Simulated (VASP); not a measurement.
# LiCl (P4_12_12) in VASP: notebook

LiCl is run at these levels: PBE; tasks: relaxation of shape and atoms at fixed volume.

All numbers are computed with VASP 6.6.1; they aren't measurements. Logs are shortened: lines on timing, memory, paths and dates and some standing lists are left out, and cuts for length are marked.

## (1) The cell of the first run

It takes space group P4_12_12 (No. 92, tetragonal). Conventional cell: a = 6.566 Å, b = 6.566 Å, c = 3.503 Å, α = 90.00°, β = 90.00°, γ = 90.00°. Within 3.1 Å of Li (site symmetry 2) lie 4 Cl at 2.34 to 2.36 Å. Cl (site symmetry 2) has 4 Li at 2.34 to 2.36 Å within 3.1 Å.

## (2) Relaxation of shape and atoms at fixed volume, PBE (18.88 Å³/atom)

Input file INCAR:

```
SYSTEM = LiCl
ALGO = Normal
EDIFF = 1E-6
EDIFFG = -0.01
ENCUT = 600
GGA = PE
IBRION = 2
ISIF = 4
ISMEAR = 0
LASPH = .TRUE.
LCHARG = .FALSE.
LREAL = .FALSE.
LWAVE = .FALSE.
NELM = 100
NSW = 50
PREC = Accurate
SIGMA = 0.02
```

Input file KPOINTS:

```
k-points
0
G
  4 4 6
  0 0 0
```

Input file POSCAR:

```
LiCl
1.0
    6.5661802909      0.0000000000      0.0000000000
    0.0000000000      6.5661802909      0.0000000000
    0.0000000000      0.0000000000      3.5029269229
Li Cl
4 4
Direct
    0.6616715698      0.6616715698      0.5000000000
    0.1616715698      0.8383284302      0.2500000000
    0.3383284302      0.3383284302      0.0000000000
    0.8383284302      0.1616715698      0.7500000000
    0.8286064995      0.8286064995      0.0000000000
    0.3286064995      0.6713935005      0.7500000000
    0.1713935005      0.1713935005      0.5000000000
    0.6713935005      0.3286064995      0.2500000000
```

Potentials or basis: VASP PAW PBE potentials, release 64 (Li_sv, Cl).

The run is started by

```console
$ cat potpaw_PBE.64/Li_sv/POTCAR potpaw_PBE.64/Cl/POTCAR > POTCAR
$ mpirun -np 1 vasp_std > vasp.out
```

OUTCAR:

```text
SYSTEM = LiCl
   EDIFF = 1E-6
   EDIFFG = -0.01
   ENCUT = 600
   GGA = PE
   IBRION = 2
   ISIF = 4
   ISMEAR = 0
   LASPH = .TRUE.
   LREAL = .FALSE.
   NELM = 100
   NSW = 50
   PREC = Accurate

 ion  position               nearest neighbor table
   1  0.662  0.662  0.500-   5 2.34   5 2.34   8 2.36   6 2.36
   2  0.162  0.838  0.250-   6 2.34   6 2.34   7 2.36   5 2.36
   3  0.338  0.338  0.000-   7 2.34   7 2.34   8 2.36   6 2.36
   4  0.838  0.162  0.750-   8 2.34   8 2.34   5 2.36   7 2.36
   5  0.829  0.829  0.000-   1 2.34   1 2.34   4 2.36   2 2.36
   6  0.329  0.671  0.750-   2 2.34   2 2.34   3 2.36   1 2.36
   7  0.171  0.171  0.500-   3 2.34   3 2.34   4 2.36   2 2.36
   8  0.671  0.329  0.250-   4 2.34   4 2.34   1 2.36   3 2.36

  LATTYP: Found a simple tetragonal cell.
 ALAT       =     6.5661802909
 C/A-ratio  =     0.5334801616

  Lattice vectors:

 A1 = (   6.5661802909,   0.0000000000,   0.0000000000)
 A2 = (   0.0000000000,   6.5661802909,   0.0000000000)
 A3 = (   0.0000000000,   0.0000000000,   3.5029269229)

Analysis of symmetry for initial positions (statically):
=====================================================================
 Subroutine PRICEL returns:
 Original cell was already a primitive cell.

 Routine SETGRP: Setting up the symmetry group for a
 simple tetragonal supercell.

 Subroutine GETGRP returns: Found  8 space group operations
 (whereof  2 operations were pure point group operations)
 out of a pool of 16 trial point group operations.

The static configuration has the point symmetry C_2 .
 The point group associated with its full space group is D_4 .

Analysis of symmetry for dynamics (positions and initial velocities):
=====================================================================
 Subroutine PRICEL returns:
 Original cell was already a primitive cell.

 Routine SETGRP: Setting up the symmetry group for a
 simple tetragonal supercell.

 Subroutine GETGRP returns: Found  8 space group operations
 (whereof  2 operations were pure point group operations)
 out of a pool of 16 trial point group operations.

The dynamic configuration has the point symmetry C_2 .
 The point group associated with its full space group is D_4 .

 Subroutine INISYM returns: Found  8 space group operations
 (whereof  2 operations are pure point group operations),
 and found     1 'primitive' translations

----------------------------------------------------------------------------------------

                                     Primitive cell

  volume of cell :     151.0277

  direct lattice vectors                    reciprocal lattice vectors
     6.566180291  0.000000000  0.000000000     0.152295544  0.000000000  0.000000000
     0.000000000  6.566180291  0.000000000     0.000000000  0.152295544  0.000000000
     0.000000000  0.000000000  3.502926923     0.000000000  0.000000000  0.285475553

  length of vectors
     6.566180291  6.566180291  3.502926923     0.152295544  0.152295544  0.285475553

  position of ions in fractional coordinates (direct lattice)
     0.661671570  0.661671570  0.500000000
     0.161671570  0.838328430  0.250000000
     0.338328430  0.338328430  0.000000000
     0.838328430  0.161671570  0.750000000
     0.828606499  0.828606499  0.000000000
     0.328606499  0.671393501  0.750000000
     0.171393501  0.171393501  0.500000000
     0.671393501  0.328606499  0.250000000

  ion indices of the primitive-cell ions
   primitive index   ion index
                 1           1
                 2           2
                 3           3
                 4           4
                 5           5
                 6           6
                 7           7
                 8           8

----------------------------------------------------------------------------------------

 KPOINTS: k-points

Automatic generation of k-mesh.
 Grid dimensions read from file:
 generate k-points for:    4    4    6

 Generating k-lattice:

[... 42 lines left out ...]
   k-points           NKPTS =     24   k-points in BZ     NKDIM =     24   number of bands    NBANDS=     25
   number of dos      NEDOS =    301   number of ions     NIONS =      8
   total plane-waves  NPLWV =  81648
   dimension x,y,z NGX =    54 NGY =   54 NGZ =   28
   dimension x,y,z NGXF=   108 NGYF=  108 NGZF=   56
   ions per type =               4   4
   NGX,Y,Z   is equivalent  to a cutoff of  13.67, 13.67, 13.29 a.u.
   NGXF,Y,Z  is equivalent  to a cutoff of  27.34, 27.34, 26.58 a.u.
 SYSTEM =  LiCl
   PREC   = accura    normal or accurate (medium, high low for compatibility)
   ISTART =      0    job   : 0-new  1-cont  2-samecut
   ICHARG =      2    charge: 1-file 2-atom 10-const
   ISPIN  =      1    spin polarized calculation?
   LNONCOLLINEAR =      F non collinear calculations
   LSORBIT =      F    spin-orbit coupling
   LASPH  =      T    aspherical Exc in radial PAW
   ENCUT  =  600.0 eV  44.10 Ry    6.64 a.u.  13.11 13.11  7.00*2*pi/ulx,y,z
   NELM   =    100;   NELMIN=  2; NELMDL= -5     # of ELM steps
   EDIFF  = 0.1E-05   stopping-criterion for ELM
   LREAL  =      F    real-space projection
   EDIFFG = -.1E-01   stopping-criterion for IOM
   NSW    =     50    number of steps for IOM
   IBRION =      2    ionic relax: 0-MD 1-quasi-New 2-CG
   NFREE  =      1    steps in history (QN), initial steepest desc. (CG)
   ISIF   =      4    stress and relaxation
   ISYM   =      2    0-nonsym 1-usesym 2-fastsym
   POTIM  = 0.5000    time-step for ionic-motion
   TEBEG  =    0.0;   TEEND  =   0.0 temperature during run
   PSTRESS=    0.0 pullay stress
   NELECT =      40.0000    total number of electrons
   NUPDOWN=      -1.0000    fix difference up-down
   EMIN   =  10.00;   EMAX   =-10.00  energy-range for DOS
   EFERMI =   0.00;   METHOD = LEGACY
   ISMEAR =     0;   SIGMA  =   0.02  broadening in eV -4-tet -1-fermi 0-gaus
   EFERMI_NEDOS =   21; number of points for ismear=-14 and -15
   IALGO  =     38    algorithm
   IMIX   =      4    mixing-type and parameters
     AMIX     =   0.40;   BMIX     =  1.00
     AMIX_MAG =   1.60;   BMIX_MAG =  1.00
  volume/ion in A,a.u.               =      18.88       127.40
  Fermi-wavevector in a.u.,A,eV,Ry     =   1.051339  1.986742 15.038694  1.105313
  Thomas-Fermi vector in A             =   2.186378
   LORBIT       =      0    0 simple, 1 ext, 2 COOP (PROOUT), +10 PAW based schemes
   GGA     = PE    functional components
   LHFCALC =     F    Hartree Fock is set to
   AEXX    =    0.0000 exact exchange contribution
   IVDW    =     0    specifies the selected vdW correction
   LEPSILON=     F    determine dielectric tensor
   LRPA    =     F    only Hartree local field effects (RPA)
 conjugate gradient relaxation of ions
 non-spin polarized calculation
 Gauss-broadening in eV      SIGMA  =   0.02
  energy-cutoff  :      600.00
  volume of cell :      151.03
 maximum number of plane-waves:      5094
 NGX is ok and might be reduce to    54

--------------------------------------- Ionic step        1  -------------------------------------------

 number of electron      40.0000025 magnetization

 Free energy of the ion-electron system (eV)
  ---------------------------------------------------
  ext. energy  EPLUGINS =         0.00000000
  ---------------------------------------------------
  free energy    TOTEN  =       -29.16872960 eV

  energy without entropy =      -29.16872960  energy(sigma->0) =      -29.16872960

------------------------ aborting loop because EDIFF is reached ----------------------------------------

  FORCE on cell =-STRESS in cart. coord.  units (eV):
  Direction    XX          YY          ZZ          XY          YZ          ZX
  --------------------------------------------------------------------------------------
  -------------------------------------------------------------------------------------
  Total        2.5977791      2.5977791      2.7672779     -0.0000000      0.0000000      0.0000000
  in kB       27.5585344     27.5585344     29.3566619     -0.0000000      0.0000000      0.0000000
  external PRESSURE =      28.1579103 kB  Pullay stress =       0.0000000 kB

 VOLUME and BASIS-vectors are now :
 -----------------------------------------------------------------------------
  energy-cutoff  :      600.00
  volume of cell :      151.03
      direct lattice vectors                 reciprocal lattice vectors
     6.566180291  0.000000000  0.000000000     0.152295544  0.000000000  0.000000000
     0.000000000  6.566180291  0.000000000     0.000000000  0.152295544  0.000000000
     0.000000000  0.000000000  3.502926923     0.000000000  0.000000000  0.285475553

 POSITION                                       TOTAL-FORCE (eV/Angst)
 -----------------------------------------------------------------------------------
      4.34465      4.34465      1.75146        -0.006138     -0.006138     -0.000000
      1.06156      5.50462      0.87573        -0.006138      0.006138     -0.000000
      2.22153      2.22153      0.00000         0.006138      0.006138     -0.000000
      5.50462      1.06156      2.62720         0.006138     -0.006138      0.000000
      5.44078      5.44078      0.00000         0.002539      0.002539     -0.000000
      2.15769      4.40849      2.62720         0.002539     -0.002539      0.000000
      1.12540      1.12540      1.75146        -0.002539     -0.002539     -0.000000
      4.40849      2.15769      0.87573        -0.002539      0.002539     -0.000000
 -----------------------------------------------------------------------------------
    total drift:                                0.000000     -0.000000      0.000000

  FREE ENERGIE OF THE ION-ELECTRON SYSTEM (eV)
  ---------------------------------------------------
  free  energy   TOTEN  =       -29.1687295986 eV

  energy  without entropy=      -29.1687295986  energy(sigma->0) =      -29.16872960

--------------------------------------- Ionic step        2  -------------------------------------------

 number of electron      40.0000025 magnetization

 Free energy of the ion-electron system (eV)
  ---------------------------------------------------
  ext. energy  EPLUGINS =         0.00000000
  ---------------------------------------------------
  free energy    TOTEN  =       -29.16883803 eV

  energy without entropy =      -29.16883803  energy(sigma->0) =      -29.16883803

 E-fermi :  -0.1083     XC(G=0):  -8.0317

 val. band max:       -0.3555514750   @ k =   0.2500   0.2500   0.0000
 cond. band min:       5.6239955873   @ k =   0.0000   0.0000   0.0000
 fundamental gap:      5.9795470623
 Fermi energy:        -0.1082750951

 k-point     1 :       0.0000    0.0000    0.0000
  band No.  band energies     occupation
      1     -43.5173      2.00000
      2     -43.5145      2.00000
      3     -43.5143      2.00000
      4     -43.5143      2.00000
      5     -13.5594      2.00000
      6     -13.1368      2.00000
[... 661 lines left out ...]
     24       7.4674      0.00000
     25       8.5486      0.00000

------------------------ aborting loop because EDIFF is reached ----------------------------------------

  FORCE on cell =-STRESS in cart. coord.  units (eV):
  Direction    XX          YY          ZZ          XY          YZ          ZX
  --------------------------------------------------------------------------------------
  -------------------------------------------------------------------------------------
  Total        2.6156915      2.6156915      2.7280320      0.0000000     -0.0000000      0.0000000
  in kB       27.7485578     27.7485578     28.9403217      0.0000000     -0.0000000      0.0000000
  external PRESSURE =      28.1458124 kB  Pullay stress =       0.0000000 kB

 VOLUME and BASIS-vectors are now :
 -----------------------------------------------------------------------------
  energy-cutoff  :      600.00
  volume of cell :      151.03
      direct lattice vectors                 reciprocal lattice vectors
     6.563943881  0.000000000  0.000000000     0.152347433  0.000000000 -0.000000000
    -0.000000000  6.563943881  0.000000000     0.000000000  0.152347433 -0.000000000
     0.000000000  0.000000000  3.505314303     0.000000000  0.000000000  0.285281123

 POSITION                                       TOTAL-FORCE (eV/Angst)
 -----------------------------------------------------------------------------------
      4.34288      4.34288      1.75266        -0.003630     -0.003630     -0.000000
      1.06091      5.50304      0.87633        -0.003630      0.003630      0.000000
      2.22106      2.22106      3.50531         0.003630      0.003630     -0.000000
      5.50304      1.06091      2.62899         0.003630     -0.003630     -0.000000
      5.43905      5.43905      3.50531        -0.000216     -0.000216     -0.000000
      2.15708      4.40687      2.62899        -0.000216      0.000216     -0.000000
      1.12489      1.12489      1.75266         0.000216      0.000216     -0.000000
      4.40687      2.15708      0.87633         0.000216     -0.000216      0.000000
 -----------------------------------------------------------------------------------
    total drift:                                0.000000     -0.000000      0.000000

  FREE ENERGIE OF THE ION-ELECTRON SYSTEM (eV)
  ---------------------------------------------------
  free  energy   TOTEN  =       -29.1688380347 eV

  energy  without entropy=      -29.1688380347  energy(sigma->0) =      -29.16883803

 reached required accuracy - stopping structural energy minimisation
```

Run time: 1.9 min. Hardware: 1 thread of Intel Xeon 6975P-C (Granite Rapids), shared host; peak memory 0.31 GiB.

What came out:

```
Free energy                  : -29.1688 eV
Energy gained by relaxing    : 0.0 meV/atom
Ionic steps                  : 2
Pressure after relaxing      : 2.8 GPa
Largest force after relaxing : 0.005 eV/Å
Band gap on the k mesh       : 5.98 eV (least direct gap 6.05 eV)
```

Forces on the atoms (eV/Å):
```
Li  -0.004 -0.004  0.000
Li  -0.004  0.004  0.000
Li   0.004  0.004  0.000
Li   0.004 -0.004  0.000
Cl   0.000  0.000  0.000
Cl   0.000  0.000  0.000
Cl   0.000  0.000  0.000
Cl   0.000  0.000  0.000
```

Stress tensor (GPa, compression positive):
```
2.77 0.00 0.00
0.00 2.77 0.00
0.00 0.00 2.89
```

The path:
| step | energy change (eV) | largest force (eV/Å) | pressure (GPa) | volume (Å³) |
| --- | --- | --- | --- | --- |
| 1 | 0.0000 | 0.0087 | 2.82 | 151.03 |
| 2 | -0.0001 | 0.0051 | 2.81 | 151.03 |

Final structure:
```
Li Cl
1.0
     6.56394    0.00000    0.00000
     0.00000    6.56394    0.00000
     0.00000    0.00000    3.50531
Li Cl
4 4
Direct
  0.66163 0.66163 0.50000
  0.16163 0.83837 0.25000
  0.33837 0.33837 0.00000
  0.83837 0.16163 0.75000
  0.82863 0.82863 0.00000
  0.32863 0.67137 0.75000
  0.17137 0.17137 0.50000
  0.67137 0.32863 0.25000
```

Levels at points of the mesh, in eV from the valence-band top:
```tsv
k point	band 18	band 19	band 20	band 21	band 22	band 23
(0.00, 0.00, 0.00)	-0.11	-0.10	-0.07	5.98	7.96	7.96
(0.50, 0.00, 0.00)	-0.26	-0.09	-0.09	6.98	6.98	7.89
(0.50, 0.50, 0.00)	-0.08	-0.08	-0.08	6.88	6.88	7.83
(0.00, 0.00, 0.50)	-0.53	-0.17	-0.17	6.74	6.74	8.83
(0.50, 0.00, 0.50)	-0.70	-0.20	-0.20	7.20	7.20	8.22
(0.50, 0.50, 0.50)	-0.56	-0.56	-0.56	7.82	7.82	7.82
```

Caveat: the cutoff is under 1.25 times the usual one of these potentials, so pressure, stress and relaxed cells hold a basis-set (Pulay) error. A k mesh can miss the band edges.

(Continued in part 2 of 2.)
